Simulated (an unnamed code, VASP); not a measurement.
**One calculation of Ag, two programs**

```
CELL_PARAMETERS angstrom
0.00000 2.10439 1.98181
2.10439 0.00000 1.98181
2.10439 2.10439 0.00000
ATOMIC_POSITIONS crystal
Ag 0.00000 0.00000 0.00000
```

Change from the starting cell: strain +0.030 along x and y, -0.030 along z, atoms carried along.

Alike in both runs: task single point; functional PBE; k mesh 20 × 20 × 20; occupations gaussian, width 0.15 eV; no spin polarisation.

```csv
,VASP,unnamed code
version,VASP 6.6.1,unnamed code
potentials or method,"VASP PAW PBE potentials, release 64 (Ag)","scalar-relativistic, plane waves, PAW"
plane-wave cutoff (eV),520,420
valence electrons in the cell,11,19
```

```csv
,VASP,unnamed code,unnamed code less VASP
gap on the k mesh at the Fermi level (eV),none,none,-
pressure (GPa),1.5,1.6,+0.14
"traceless stress, the component that is largest in VASP (GPa)",1.22,1.23,+0.008
```

A gap of «none» marks a metal or a gap that the smearing closes. VASP's potentials hold 11 valence electrons a cell and the unnamed code's 19, so a difference there can come from the potentials and not from the codes.

Cost of the runs:

|  | VASP | unnamed code |
| --- | --- | --- |
| wall time | not given | 10 s |
| run on | 1 core | 1 thread |
| processor | Intel Xeon 6975P-C (Granite Rapids) | Intel Xeon Platinum 8259CL (Skylake/Cascade Lake) |
| launch command | `mpirun -np 1 vasp_std > vasp.out` | `dft run input.yaml --threads 1 --pin off --max-ram 2560MiB --backend cpu --events-out ev --progress --plain --runs-dir out` |

Each time is that of a single run on a host shared with other jobs, which can slow it. A time includes anything else that the run computed. The unnamed code was a development build.
